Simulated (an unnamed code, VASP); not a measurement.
Two plane-wave programs on Te2W

```
Te W
1.0
     3.45001    0.00000    0.00000
    -1.72501    2.98780    0.00000
     0.00000    0.00000   24.70000
Te W
2 1
Direct
  0.66667 0.33333 0.31102
  0.66667 0.33333 0.45886
  0.33333 0.66667 0.38485
```

Alike in both runs: task single point; functional PBEsol; dispersion D3(BJ); k mesh 12 × 12 × 1; occupations gaussian, width 0.04 eV; no spin polarisation.

|  | VASP | unnamed code |
| --- | --- | --- |
| version | VASP 6.6.1 | unnamed code |
| potentials or method | VASP PAW PBE potentials, release 64 (Te, W_sv), cutoff 400 eV | scalar-relativistic, plane waves, PAW |
| valence electrons in the cell | 26 | 46 |

|  | VASP | unnamed code | unnamed code less VASP |
| --- | --- | --- | --- |
| gap on the k mesh at the Fermi level (eV) | 1.32 | 1.31 | -0.004 |
| least direct gap on the mesh (eV) | 1.36 | 1.36 | +0.006 |
| rms of the force components (eV/Å) | 0.022 | 0.025 | +0.0031 |

VASP's potentials were made for PBE, not for PBEsol, and the unnamed code warns of the same on its side. VASP's potentials hold 26 valence electrons a cell and the unnamed code's 46, so a difference there can come from the potentials and not from the codes. The unnamed code's warnings: xc potential rough in thin density.

Neither program's run includes spin-orbit coupling.

Time and hardware:

|  | VASP | unnamed code |
| --- | --- | --- |
| wall time | not given | 8.7 s |
| run on | 1 core | 2 threads |
| processor | AMD EPYC 7R43 (Zen 3) | Arm Neoverse V1 |
| launch command | `mpirun -np 1 vasp_std > vasp.out` | `dft run input.yaml --threads 2 --pin off --max-ram 5120MiB --backend cpu --events-out ev --progress --plain --runs-dir out` |

Each time is that of a single run on a shared host, so it is rough. A run may also have computed things that aren't shown. The unnamed code was a development build.
